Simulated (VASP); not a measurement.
# CsPbCl3 (Pm-3m) in VASP: a series of runs, part 2 of 3

VASP 6.6.1. Earlier steps stand in the parts before.

## 3. Relaxation of cell and atoms, PBE

INCAR

```
ALGO     = Normal         # electronic algorithm
EDIFF    = 1E-7           # SCF threshold, eV
EDIFFG   = -0.01          # ionic threshold
ENCUT    = 600            # plane-wave cutoff, eV
GGA      = PE             # functional
IBRION   = 2              # ionic algorithm
ISIF     = 3              # what is computed and relaxed
ISMEAR   = 0              # smearing method
LASPH    = True           # aspherical terms in the spheres
LCHARG   = False          # write CHGCAR
LREAL    = False          # projectors in reciprocal space
LWAVE    = False          # write WAVECAR
NELM     = 100            # most SCF steps
NSW      = 80             # ionic steps
PREC     = Accurate       # precision mode
SIGMA    = 0.01           # smearing width, eV
```

KPOINTS

```
k-points
0
Gamma
  4 4 4
```

POSCAR

```
CsPbCl3
1.0
    5.6050000000      0.0000000000      0.0000000000
    0.0000000000      5.6050000000      0.0000000000
    0.0000000000      0.0000000000      5.6050000000
Cs Pb Cl
1 1 3
Direct
    0.0000000000      0.0000000000      0.0000000000
    0.5000000000      0.5000000000      0.5000000000
    0.5000000000      0.5000000000      0.0000000000
    0.0000000000      0.5000000000      0.5000000000
    0.5000000000      0.0000000000      0.5000000000
```

Potentials or basis: VASP PAW PBE potentials, release 64 (Cs_sv, Pb_d, Cl).

Run with:

```console
$ cat potpaw_PBE.64/Cs_sv/POTCAR potpaw_PBE.64/Pb_d/POTCAR potpaw_PBE.64/Cl/POTCAR > POTCAR
$ mpirun -np 1 vasp_std > vasp.out
```

OUTCAR:

```text
EDIFF = 1E-7
   EDIFFG = -0.01
   ENCUT = 600
   GGA = PE
   IBRION = 2
   ISIF = 3
   ISMEAR = 0
   LASPH = True
   LREAL = False
   NELM = 100
   NSW = 80
   PREC = Accurate

 ion  position               nearest neighbor table
   1  0.000  0.000  0.000-
   2  0.500  0.500  0.500-   3 2.80   4 2.80   5 2.80   3 2.80   5 2.80   4 2.80
   3  0.500  0.500  0.000-   2 2.80   2 2.80
   4  0.000  0.500  0.500-   2 2.80   2 2.80
   5  0.500  0.000  0.500-   2 2.80   2 2.80

  LATTYP: Found a simple cubic cell.
 ALAT       =     5.6050000000

  Lattice vectors:

 A1 = (   5.6050000000,   0.0000000000,   0.0000000000)
 A2 = (   0.0000000000,   5.6050000000,   0.0000000000)
 A3 = (   0.0000000000,   0.0000000000,   5.6050000000)

Analysis of symmetry for initial positions (statically):
=====================================================================
 Subroutine PRICEL returns:
 Original cell was already a primitive cell.

 Routine SETGRP: Setting up the symmetry group for a
 simple cubic supercell.

 Subroutine GETGRP returns: Found 48 space group operations
 (whereof 48 operations were pure point group operations)
 out of a pool of 48 trial point group operations.

The static configuration has the point symmetry O_h .

Analysis of symmetry for dynamics (positions and initial velocities):
=====================================================================
 Subroutine PRICEL returns:
 Original cell was already a primitive cell.

 Routine SETGRP: Setting up the symmetry group for a
 simple cubic supercell.

 Subroutine GETGRP returns: Found 48 space group operations
 (whereof 48 operations were pure point group operations)
 out of a pool of 48 trial point group operations.

The dynamic configuration has the point symmetry O_h .

 Subroutine INISYM returns: Found 48 space group operations
 (whereof 48 operations are pure point group operations),
 and found     1 'primitive' translations

----------------------------------------------------------------------------------------

                                     Primitive cell

  volume of cell :     176.0868

  direct lattice vectors                    reciprocal lattice vectors
     5.605000000  0.000000000  0.000000000     0.178412132  0.000000000  0.000000000
     0.000000000  5.605000000  0.000000000     0.000000000  0.178412132  0.000000000
     0.000000000  0.000000000  5.605000000     0.000000000  0.000000000  0.178412132

  length of vectors
     5.605000000  5.605000000  5.605000000     0.178412132  0.178412132  0.178412132

  position of ions in fractional coordinates (direct lattice)
     0.000000000  0.000000000  0.000000000
     0.500000000  0.500000000  0.500000000
     0.500000000  0.500000000  0.000000000
     0.000000000  0.500000000  0.500000000
     0.500000000  0.000000000  0.500000000

  ion indices of the primitive-cell ions
   primitive index   ion index
                 1           1
                 2           2
                 3           3
                 4           4
                 5           5

----------------------------------------------------------------------------------------

 KPOINTS: k-points

Automatic generation of k-mesh.
 Grid dimensions read from file:
 generate k-points for:    4    4    4

 Generating k-lattice:

  Cartesian coordinates                     Fractional coordinates (reciprocal lattice)
     0.044603033  0.000000000  0.000000000     0.250000000  0.000000000  0.000000000
     0.000000000  0.044603033  0.000000000     0.000000000  0.250000000  0.000000000
     0.000000000  0.000000000  0.044603033     0.000000000  0.000000000  0.250000000

  Length of vectors
     0.044603033  0.044603033  0.044603033

  Shift w.r.t. Gamma in fractional coordinates (k-lattice)
     0.000000000  0.000000000  0.000000000

 Subroutine IBZKPT returns following result:
 ===========================================

 Found     10 irreducible k-points:

 Following reciprocal coordinates:
            Coordinates               Weight
  0.000000  0.000000  0.000000      1.000000
  0.250000  0.000000  0.000000      6.000000
  0.500000  0.000000  0.000000      3.000000
  0.250000  0.250000  0.000000     12.000000
  0.500000  0.250000  0.000000     12.000000
  0.500000  0.500000  0.000000      3.000000
  0.250000  0.250000  0.250000      8.000000
  0.500000  0.250000  0.250000     12.000000
  0.500000  0.500000  0.250000      6.000000
  0.500000  0.500000  0.500000      1.000000
   k-points           NKPTS =     10   k-points in BZ     NKDIM =     10   number of bands    NBANDS=     26
   number of dos      NEDOS =    301   number of ions     NIONS =      5
   total plane-waves  NPLWV = 110592
   dimension x,y,z NGX =    48 NGY =   48 NGZ =   48
   dimension x,y,z NGXF=    96 NGYF=   96 NGZF=   96
   ions per type =               1   1   3
   NGX,Y,Z   is equivalent  to a cutoff of  14.24, 14.24, 14.24 a.u.
   NGXF,Y,Z  is equivalent  to a cutoff of  28.47, 28.47, 28.47 a.u.
 SYSTEM =  unknown system
   PREC   = accura    normal or accurate (medium, high low for compatibility)
   ISTART =      0    job   : 0-new  1-cont  2-samecut
   ICHARG =      2    charge: 1-file 2-atom 10-const
   ISPIN  =      1    spin polarized calculation?
   LNONCOLLINEAR =      F non collinear calculations
   LSORBIT =      F    spin-orbit coupling
   LASPH  =      T    aspherical Exc in radial PAW
   ENCUT  =  600.0 eV  44.10 Ry    6.64 a.u.  11.19 11.19 11.19*2*pi/ulx,y,z
   NELM   =    100;   NELMIN=  2; NELMDL= -5     # of ELM steps
   EDIFF  = 0.1E-06   stopping-criterion for ELM
   LREAL  =      F    real-space projection
   EDIFFG = -.1E-01   stopping-criterion for IOM
   NSW    =     80    number of steps for IOM
   IBRION =      2    ionic relax: 0-MD 1-quasi-New 2-CG
   NFREE  =      1    steps in history (QN), initial steepest desc. (CG)
   ISIF   =      3    stress and relaxation
   ISYM   =      2    0-nonsym 1-usesym 2-fastsym
   POTIM  = 0.5000    time-step for ionic-motion
   TEBEG  =    0.0;   TEEND  =   0.0 temperature during run
   PSTRESS=    0.0 pullay stress
   NELECT =      44.0000    total number of electrons
   NUPDOWN=      -1.0000    fix difference up-down
   EMIN   =  10.00;   EMAX   =-10.00  energy-range for DOS
   EFERMI =   0.00;   METHOD = LEGACY
   ISMEAR =     0;   SIGMA  =   0.01  broadening in eV -4-tet -1-fermi 0-gaus
   EFERMI_NEDOS =   21; number of points for ismear=-14 and -15
   IALGO  =     38    algorithm
   IMIX   =      4    mixing-type and parameters
     AMIX     =   0.40;   BMIX     =  1.00
     AMIX_MAG =   1.60;   BMIX_MAG =  1.00
  volume/ion in A,a.u.               =      35.22       237.66
  Fermi-wavevector in a.u.,A,eV,Ry     =   1.031138  1.948568 14.466333  1.063245
  Thomas-Fermi vector in A             =   2.165271
   LORBIT       =      0    0 simple, 1 ext, 2 COOP (PROOUT), +10 PAW based schemes
   GGA     = PE    functional components
   LHFCALC =     F    Hartree Fock is set to
   AEXX    =    0.0000 exact exchange contribution
   IVDW    =     0    specifies the selected vdW correction
   LEPSILON=     F    determine dielectric tensor
   LRPA    =     F    only Hartree local field effects (RPA)
 conjugate gradient relaxation of ions
 non-spin polarized calculation
 Gauss-broadening in eV      SIGMA  =   0.01
  energy-cutoff  :      600.00
  volume of cell :      176.09
 maximum number of plane-waves:      5910
 NGX is ok and might be reduce to    48

--------------------------------------- Ionic step        1  -------------------------------------------

 number of electron      43.9999992 magnetization

 Free energy of the ion-electron system (eV)
  ---------------------------------------------------
  ext. energy  EPLUGINS =         0.00000000
  ---------------------------------------------------
  free energy    TOTEN  =       -17.47917925 eV

  energy without entropy =      -17.47917925  energy(sigma->0) =      -17.47917925

------------------------ aborting loop because EDIFF is reached ----------------------------------------

  FORCE on cell =-STRESS in cart. coord.  units (eV):
  Direction    XX          YY          ZZ          XY          YZ          ZX
  --------------------------------------------------------------------------------------
  -------------------------------------------------------------------------------------
  Total        2.0302452      2.0302452      2.0302452      0.0000000     -0.0000000      0.0000000
  in kB       18.4727788     18.4727788     18.4727788      0.0000000     -0.0000000      0.0000000
  external PRESSURE =      18.4727788 kB  Pullay stress =       0.0000000 kB
[... 63 lines left out ...]
  energy  without entropy=      -17.5468510180  energy(sigma->0) =      -17.54685102

--------------------------------------- Ionic step        3  -------------------------------------------

 number of electron      44.0000012 magnetization

 Free energy of the ion-electron system (eV)
  ---------------------------------------------------
  ext. energy  EPLUGINS =         0.00000000
  ---------------------------------------------------
  free energy    TOTEN  =       -17.54896518 eV

  energy without entropy =      -17.54896518  energy(sigma->0) =      -17.54896518

 E-fermi :   1.0518     XC(G=0):  -7.5182

 val. band max:        0.9290188239   @ k =   0.5000   0.5000   0.5000
 cond. band min:       3.1508594897   @ k =   0.5000   0.5000   0.5000
 fundamental gap:      2.2218406657
 Fermi energy:         1.0517681521

 k-point     1 :       0.0000    0.0000    0.0000
  band No.  band energies     occupation
      1     -20.0920      2.00000
      2     -15.5763      2.00000
      3     -15.5763      2.00000
      4     -15.4217      2.00000
      5     -15.4217      2.00000
      6     -15.4217      2.00000
[... 311 lines left out ...]
  FREE ENERGIE OF THE ION-ELECTRON SYSTEM (eV)
  ---------------------------------------------------
  free  energy   TOTEN  =       -17.5489651837 eV

  energy  without entropy=      -17.5489651837  energy(sigma->0) =      -17.54896518

 reached required accuracy - stopping structural energy minimisation
```

Run time: 2.4 min. Hardware: 1 thread of Intel Xeon Platinum 8488C (Sapphire Rapids), shared host; peak memory 0.37 GiB.

What came out:

```
Free energy                           : -17.5490 eV
Relaxed volume                        : 37.83 Å³/atom
Relaxed cell                          : a = 5.740 Å, b = 5.740 Å, c = 5.740 Å, α = 90.00°, β = 90.00°, γ = 90.00°
Space group after relaxing (to 0.1 Å) : Pm-3m (No. 221)
Energy gained by relaxing             : 14.0 meV/atom
Ionic steps                           : 3
Pressure after relaxing               : 0.0 GPa
Band gap on the k mesh                : 2.22 eV
```

The path:
```csv
step,energy change (eV),largest force (eV/Å),pressure (GPa),volume (Å³)
1,0.0000,0.0000,1.85,176.09
2,-0.0677,0.0000,0.29,186.64
3,-0.0698,0.0000,-0.01,189.13
```

Final structure:
```
Cs Pb Cl
1.0
     5.74012    0.00000    0.00000
     0.00000    5.74012    0.00000
     0.00000    0.00000    5.74012
Cs Pb Cl
1 1 3
Direct
  0.00000 0.00000 0.00000
  0.50000 0.50000 0.50000
  0.50000 0.50000 0.00000
  0.00000 0.50000 0.50000
  0.50000 0.00000 0.50000
```

Caveat: spin-orbit coupling is left out, which moves the levels of the heavy elements. Zero-point motion and thermal expansion aren't in these numbers.

## 4. Relaxation of cell and atoms, PBE, target pressure 2 GPa, at which the enthalpy is minimised

INCAR

```
PREC     = Accurate       # precision mode
ENCUT    = 600            # plane-wave cutoff, eV
EDIFF    = 1E-7           # SCF threshold, eV
ISMEAR   = 0              # smearing method
SIGMA    = 0.01           # smearing width, eV
LREAL    = False          # projectors in reciprocal space
LASPH    = True           # aspherical terms in the spheres
NELM     = 80             # most SCF steps
ALGO     = Normal         # electronic algorithm
ISIF     = 3              # what is computed and relaxed
LWAVE    = False          # write WAVECAR
LCHARG   = False          # write CHGCAR
GGA      = PE             # functional
IBRION   = 2              # ionic algorithm
NSW      = 80             # ionic steps
EDIFFG   = -0.01          # ionic threshold
PSTRESS  = 20.0
```

KPOINTS

```
Automatic mesh
0
Gamma
  4 4 4
```

POSCAR is that of step 3.

Run with:

```console
$ cat potpaw_PBE.64/Cs_sv/POTCAR potpaw_PBE.64/Pb_d/POTCAR potpaw_PBE.64/Cl/POTCAR > POTCAR
$ mpirun -np 1 vasp_std > vasp.out
```

Wall time 1.7 min (1 thread of Intel Xeon Platinum 8488C (Sapphire Rapids), shared host); peak memory 0.37 GiB.

It converged, with:

| Item | Value |
| --- | --- |
| Free energy | -17.4689 eV |
| Relaxed volume | 35.05 Å³/atom |
| Relaxed cell | a = 5.596 Å, b = 5.596 Å, c = 5.596 Å, α = 90.00°, β = 90.00°, γ = 90.00° |
| Space group after relaxing (to 0.1 Å) | Pm-3m (No. 221) |
| Energy change on relaxing (the run minimises the enthalpy) | +2.0 meV/atom |
| Ionic steps | 2 |
| Pressure after relaxing | 2.0 GPa |
| Band gap on the k mesh | 1.91 eV |

Step by step:
```csv
step,energy change (eV),largest force (eV/Å),pressure (GPa),volume (Å³)
1,0.0000,0.0000,1.85,176.09
2,0.0102,0.0000,2.00,175.23
```

Final structure:
```yaml
crystal:
  lattice:
    - [5.59592, 0.00000, 0.00000]
    - [0.00000, 5.59592, 0.00000]
    - [0.00000, 0.00000, 5.59592]
  atoms:
    - { symbol: Cs, position: [0.00000, 0.00000, 0.00000] }
    - { symbol: Pb, position: [0.50000, 0.50000, 0.50000] }
    - { symbol: Cl, position: [0.50000, 0.50000, 0.00000] }
    - { symbol: Cl, position: [0.00000, 0.50000, 0.50000] }
    - { symbol: Cl, position: [0.50000, 0.00000, 0.50000] }
```

Levels at points of the mesh, in eV from the valence-band top:
```csv
k point,band 19,band 20,band 21,band 22,band 23,band 24,band 25,band 26
"(0.00, 0.00, 0.00)",-2.69,-2.58,-2.58,-2.58,3.31,4.24,4.24,5.16
"(0.50, 0.00, 0.00)",-2.79,-2.69,-2.69,-1.71,3.02,4.66,5.16,5.32
"(0.50, 0.50, 0.00)",-2.88,-2.80,-2.27,-0.83,2.51,2.51,4.93,5.35
"(0.50, 0.50, 0.50)",-2.26,-2.26,-2.26,0.00,1.91,1.91,1.91,5.08
```

Caveat: the cell is relaxed towards a set pressure, so the run minimises the enthalpy, not the energy; spin-orbit coupling is left out, which moves the levels of the heavy elements. A hybrid or GW would open this gap; PBE tends to underestimate it.

## 5. Relaxation of cell and atoms, PBE, target pressure 5 GPa, at which the enthalpy is minimised

INCAR

```
ALGO     = Normal         # electronic algorithm
EDIFF    = 1E-6           # SCF threshold, eV
EDIFFG   = -0.01          # ionic threshold
ENCUT    = 600            # plane-wave cutoff, eV
GGA      = PE             # functional
IBRION   = 2              # ionic algorithm
ISIF     = 3              # what is computed and relaxed
ISMEAR   = 0              # smearing method
LASPH    = True           # aspherical terms in the spheres
LCHARG   = False          # write CHGCAR
LREAL    = False          # projectors in reciprocal space
LWAVE    = False          # write WAVECAR
NELM     = 100            # most SCF steps
NSW      = 80             # ionic steps
PREC     = Accurate       # precision mode
PSTRESS  = 50.0         
SIGMA    = 0.01           # smearing width, eV
```

KPOINTS

```
k-points
0
Gamma
  4 4 4
```

POSCAR is that of step 4.

Run with:

```console
$ cat potpaw_PBE.64/Cs_sv/POTCAR potpaw_PBE.64/Pb_d/POTCAR potpaw_PBE.64/Cl/POTCAR > POTCAR
$ mpirun -np 1 vasp_std > vasp.out
```

It took 2.1 min on 1 thread of Intel Xeon Platinum 8488C (Sapphire Rapids), shared host; peak memory 0.37 GiB.

It converged, with:

```yaml
Free_energy: -17.1781 eV
Relaxed_volume: 32.30 Å³/atom
Relaxed_cell: a = 5.446 Å, b = 5.446 Å, c = 5.446 Å, α = 90.00°, β = 90.00°, γ = 90.00°
Space_group_after_relaxing_to_0.1_Å: Pm-3m (No. 221)
Energy_change_on_relaxing_the_run_minimises_the_enthalpy: +60.2 meV/atom
Ionic_steps: 3
Pressure_after_relaxing: 5.0 GPa
Band_gap_on_the_k_mesh: 1.50 eV
```

Step by step:
| step | energy change (eV) | largest force (eV/Å) | pressure (GPa) | volume (Å³) |
| --- | --- | --- | --- | --- |
| 1 | 0.0000 | 0.0000 | 1.85 | 176.09 |
| 2 | 0.3847 | 0.0000 | 5.71 | 159.02 |
| 3 | 0.3011 | 0.0000 | 5.00 | 161.52 |

Final structure:
```
Cs Pb Cl
1.0
     5.44595    0.00000    0.00000
     0.00000    5.44595    0.00000
     0.00000    0.00000    5.44595
Cs Pb Cl
1 1 3
Cartesian
  0.0000 0.0000 0.0000
  2.7230 2.7230 2.7230
  2.7230 2.7230 0.0000
  0.0000 2.7230 2.7230
  2.7230 0.0000 2.7230
```

Levels at points of the mesh, in eV from the valence-band top:
| k point | band 18 | band 19 | band 20 | band 21 | band 22 | band 23 | band 24 | band 25 | band 26 |
| --- | --- | --- | --- | --- | --- | --- | --- | --- | --- |
| (0.00, 0.00, 0.00) | -3.41 | -3.41 | -3.25 | -3.25 | -3.25 | 2.85 | 3.58 | 3.58 | 4.54 |
| (0.50, 0.00, 0.00) | -3.50 | -3.50 | -3.41 | -3.41 | -2.04 | 2.82 | 4.20 | 4.62 | 5.12 |
| (0.50, 0.50, 0.00) | -3.62 | -3.62 | -3.40 | -2.92 | -0.99 | 2.20 | 2.20 | 4.70 | 4.87 |
| (0.50, 0.50, 0.50) | -3.39 | -2.91 | -2.91 | -2.91 | 0.00 | 1.50 | 1.50 | 1.50 | 4.60 |

Caveat: the cell is relaxed towards a set pressure, so the run minimises the enthalpy, not the energy; spin-orbit coupling is left out, which moves the levels of the heavy elements. A hybrid or GW would open this gap; PBE tends to underestimate it.

(Part 2 of 3 ends here.)
